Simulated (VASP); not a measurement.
# TiGe4: single point with PBE

Crystal: TiGe4.

```
CELL_PARAMETERS angstrom
2.49177 -2.49338 0.00000
2.49177 2.49338 0.00000
0.00000 0.00000 7.78168
ATOMIC_POSITIONS crystal
Ti 0.00000 0.00000 0.50000
Ge 0.00000 0.00000 0.00000
Ge 0.50000 0.50000 0.33373
Ge 0.50000 0.50000 0.66627
Ge 0.50000 0.50000 0.00000
```

The cell was generated, and may not be a known phase.

- Program: VASP 6.6.1
- Task: single point
- Functional: PBE
- Potentials or basis: VASP PAW PBE potentials, release 64 (Ti_sv, Ge_d)
- Cutoff: 520 eV
- k mesh: 6 × 6 × 2
- Occupations: gaussian, width 0.1 eV
- Spin: no spin polarisation

The pressure is 0.2 GPa and the largest force is 0.029 eV/Å. The band gap on the k mesh is zero (bands 34 and 35 overlap by 2.87 eV).

Forces on the atoms (eV/Å):
```
Ti   0.000  0.000  0.000
Ge   0.000  0.000  0.000
Ge   0.000  0.000 -0.029
Ge   0.000  0.000  0.029
Ge   0.000  0.000  0.000
```

Stress tensor (GPa, compression positive):
```
0.27 0.00 0.00
0.00 0.13 0.00
0.00 0.00 0.29
```

Levels at points of the mesh, in eV from the Fermi level:
```
           k point  band 32  band 33  band 34  band 35  band 36  band 37
(0.00, 0.00, 0.00)    -1.17    -0.63     0.17     0.18     1.23     1.70
(0.50, 0.00, 0.00)    -0.87    -0.26     0.31     1.03     1.72     1.92
(0.50, 0.50, 0.00)    -2.36    -2.32    -2.32     0.29     0.40     0.77
(0.00, 0.00, 0.50)    -0.62     0.36     0.37     0.62     1.23     1.31
(0.50, 0.00, 0.50)    -0.96    -0.83     1.00     1.19     1.50     1.56
(0.50, 0.50, 0.50)    -2.81    -2.81    -1.87    -1.87    -0.45     1.97
```

Wall time 63 s on 1 thread of Intel(R) Xeon(R) 6975P-C (Granite Rapids) (shared host), peak memory 0.25 GiB.

Caveat: the k points lie up to 0.40 Å⁻¹ apart, too coarse for converged energies and pressures of a metal.
